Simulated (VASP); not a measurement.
Wanted: the native input for a VASP 6.6.1 run.

- Task: single point
- Functional: PBE
- Potentials or basis: VASP PAW PBE potentials, release 64 (Mo_sv, W_sv)
- Cutoff: 500 eV
- k mesh: 5 × 5 × 5
- Occupations: gaussian, width 0.2 eV
- Spin: no spin polarisation
- Dipole correction: no
- Further INCAR settings: ALGO = Normal; EDIFF = 1e-06; NBANDS = 36

The structure of MoW3 lies in POSCAR:

```
MoW3
1.0
    0.0000000000      3.1775804390      3.1775804390
    3.1775804390      0.0000000000      3.1775804390
    3.1775804390      3.1775804390      0.0000000000
Mo W
1 3
Direct
    0.5000000000      0.5000000000      0.5000000000
    0.2500000000      0.2500000000      0.2500000000
    0.7500000000      0.7500000000      0.7500000000
    0.0000000000      0.0000000000      0.0000000000
```

The cell was generated, and may not be a known phase.

The input as run:

INCAR

```
PREC = Accurate
ENCUT = 500
EDIFF = 1E-6
ISMEAR = 0
SIGMA = 0.2
LREAL = F
LASPH = T
NELM = 120
ALGO = Normal
ISIF = 2
LWAVE = F
LCHARG = F
GGA = PE
NBANDS = 36
GGA_COMPAT = F
```

KPOINTS

```
Automatic mesh
0
Gamma
  5 5 5
```

Potentials or basis: VASP PAW PBE potentials, release 64 (Mo_sv, W_sv).

Command:

```console
$ cat potpaw_PBE.64/Mo_sv/POTCAR potpaw_PBE.64/W_sv/POTCAR > POTCAR
$ mpirun -np 1 vasp_std > vasp.out
```

It gave:

```json
{
  "Pressure": "0.4 GPa",
  "Band gap on the k mesh": "zero (bands 28 and 29 overlap by 0.40 eV)"
}
```

Caveat: spin-orbit coupling is left out, which moves the levels of the heavy elements.

Wall time 32 s on 1 thread of Intel Xeon 8481C, on a shared host, peak memory 0.21 GiB.
